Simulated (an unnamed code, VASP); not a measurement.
# TiS2: VASP beside the unnamed code

File INCAR:

```
SYSTEM = TiS2
  ALGO = Normal
  EDIFF = 1E-6
  ENCUT = 500
  GGA = PE
  GGA_COMPAT = .FALSE.
  ISIF = 2
  ISMEAR = 0
  IVDW = 12
  LASPH = .TRUE.
  LCHARG = .FALSE.
  LREAL = .FALSE.
  LWAVE = .FALSE.
  NBANDS = 46
  NELM = 120
  PREC = Accurate
  SIGMA = 0.15
```

KPOINTS

```
k-points
0
G
  13 13 3
  0 0 0
```

Contents of POSCAR:

```
TiS2
1.0
   -3.3590627870      0.0000000000      0.0000000000
   -1.6795313935     -2.9090337065      0.0000000000
    0.0000000000      0.0000000000     17.5442886415
Ti S
3 6
Direct
    0.3333333333      0.3333333333      0.4715006969
    0.3333333333      0.3333333333      0.7858643886
    0.3333333333      0.3333333333      0.1571370052
    0.6666666667      0.6666666667      0.5529454187
    0.6666666667      0.6666666667      0.8673050299
    0.6666666667      0.6666666667      0.2385819582
    0.0000000000      0.0000000000      0.7044194355
    0.0000000000      0.0000000000      0.0756963638
    0.0000000000      0.0000000000      0.3900559750
```

Input for the unnamed code:

```yaml
crystal:
  lattice:
    - [-3.359062787, 0.0, 0.0]
    - [-1.6795313935, -2.9090337065, 0.0]
    - [0.0, 0.0, 17.5442886415]
  atoms:
    - { symbol: Ti, position: [0.3333333333, 0.3333333333, 0.4715006969] }
    - { symbol: Ti, position: [0.3333333333, 0.3333333333, 0.7858643886] }
    - { symbol: Ti, position: [0.3333333333, 0.3333333333, 0.1571370052] }
    - { symbol: S, position: [0.6666666667, 0.6666666667, 0.5529454187] }
    - { symbol: S, position: [0.6666666667, 0.6666666667, 0.8673050299] }
    - { symbol: S, position: [0.6666666667, 0.6666666667, 0.2385819582] }
    - { symbol: S, position: [0.0, 0.0, 0.7044194355] }
    - { symbol: S, position: [0.0, 0.0, 0.0756963638] }
    - { symbol: S, position: [0.0, 0.0, 0.390055975] }
basis:
  ecutwfc: 420
kpoints:
  mp_grid: { grid: [13, 13, 3] }
hamiltonian:
  xc: pbe
  dispersion: d3bj
scf:
  occupations: { method: gaussian, width: 0.15 }
output:
  forces: true
  stress: true
  eigenvalues: true
```

Alike in both runs: task single point; functional PBE; dispersion D3(BJ); k mesh 13 × 13 × 3; occupations gaussian, width 0.15 eV; no spin polarisation.

|  | VASP | unnamed code |
| --- | --- | --- |
| version | VASP 6.6.1 | unnamed code |
| potentials or method | VASP PAW PBE potentials, release 64 (Ti_sv, S) | scalar-relativistic, plane waves, PAW |
| plane-wave cutoff (eV) | 500 | 420 |
| valence electrons in the cell | 72 | 72 |

```tsv
	VASP	unnamed code	unnamed code less VASP
gap on the k mesh at the Fermi level (eV)	none	none	-
pressure (GPa)	-0.1	0.0	+0.08
traceless stress, the component that is largest in VASP (GPa)	-0.19	-0.25	-0.056
rms of the force components (eV/Å)	0.050	0.049	-0.0014
```

Atom by atom the forces differ by 0.002 eV/Å (rms over components). A gap of «none» marks a metal or a gap that the smearing closes.

Cost of the runs:

|  | VASP | unnamed code |
| --- | --- | --- |
| wall time | not given | 8.9 s |
| run on | 1 core | 2 threads |
| processor | virtual AMD Turin | Intel Xeon 6975P-C (Granite Rapids) |
| launch command | `mpirun -np 1 vasp_std > vasp.out` | `dft run input.yaml --threads 2 --pin off --max-ram 5120MiB --backend cpu --events-out ev --progress --plain --runs-dir out` |

Each run was timed once on a host shared with other jobs, which can slow it. A run may also have computed things that aren't shown. The unnamed code was a development build.
